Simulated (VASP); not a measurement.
A run of VASP 6.6.1 is set up as follows.

Contents of INCAR:

```
SYSTEM = Pd
  ALGO = Normal
  EDIFF = 1E-6
  ENCUT = 400
  GGA = RP
  GGA_COMPAT = .False.
  ISIF = 2
  ISMEAR = -1
  ISPIN = 2
  ISYM = 0
  LASPH = .True.
  LCHARG = .False.
  LMAXMIX = 4
  LORBIT = 11
  LREAL = .False.
  LWAVE = .False.
  MAGMOM = 0.01
  NBANDS = 15
  NELM = 200
  PREC = Accurate
  SIGMA = 0.01
```

The input KPOINTS:

```
k-points
0
Gamma
  1 1 1
  0 0 0
```

The input POSCAR:

```
Pd
1.0
   14.0000000000      0.0000000000      0.0000000000
    0.0000000000     14.4000000000      0.0000000000
    0.0000000000      0.0000000000     14.8000000000
Pd
1
Direct
    0.5000000000      0.5000000000      0.5000000000
```

Potentials or basis: VASP PAW PBE potentials, release 64 (Pd).

Run with:

```sh
$ cat potpaw_PBE.64/Pd/POTCAR > POTCAR
$ mpirun -np 1 vasp_gam > vasp.out
```

Question: Estimate the band gap on the k mesh.

Answer: 0.68 eV.

Question: Estimate the pressure.

Answer: 0.0 GPa.

Caveat: the PAW data sets were made with another functional, which shifts forces and pressure a little.

The RPBE single point behind this took 5.7 min (wall time) on one MPI rank of Intel Xeon 8259CL. The host was shared with other jobs, which can slow a run.
